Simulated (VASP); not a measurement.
Here is a VASP 6.6.1 calculation.

File INCAR:

```
ALGO = Normal
EDIFF = 1E-6
ENCUT = 500
GGA = PE
GGA_COMPAT = F
ISIF = 2
ISMEAR = 0
LASPH = T
LCHARG = F
LREAL = F
LWAVE = F
NBANDS = 22
NELM = 120
PREC = Accurate
SIGMA = 0.1
```

The input KPOINTS:

```
k-points
0
Gamma
  6 6 4
```

The input POSCAR:

```
Ti2H3
1.0
    3.2170608200      0.0000000000      0.0000000000
   -1.6085304100      2.7860564000      0.0000000000
    0.0000000000      0.0000000000      5.7759935600
Ti H
2 3
Direct
    0.6666666700      0.3333333300      0.0000000000
    0.3333333300      0.6666666700      0.5000000000
    0.0000000000      0.0000000000      0.8028670500
    0.0000000000      0.0000000000      0.1971329500
    0.0000000000      0.0000000000      0.5000000000
```

Potentials or basis: VASP PAW PBE potentials, release 64 (Ti_sv, H).

Run with:

```bash
$ cat potpaw_PBE.64/Ti_sv/POTCAR potpaw_PBE.64/H/POTCAR > POTCAR
$ mpirun -np 1 vasp_std > vasp.out
```

(1) Estimate the pressure.

(2) What does it give for the band gap on the k mesh?

Answers

(1) -18.1 GPa.

(2) zero (an odd number of electrons rules out a gap without spin polarisation).

Caveat: the k points lie up to 0.38 Å⁻¹ apart, too coarse for converged energies and pressures of a metal; an odd number of electrons without spin polarisation forces a metal; a magnetic or distorted state may lie lower.

The PBE single point behind this (5 atoms in its input) took 36 s (wall time) on one MPI rank of Intel Xeon 8481C. The host was shared with other jobs.
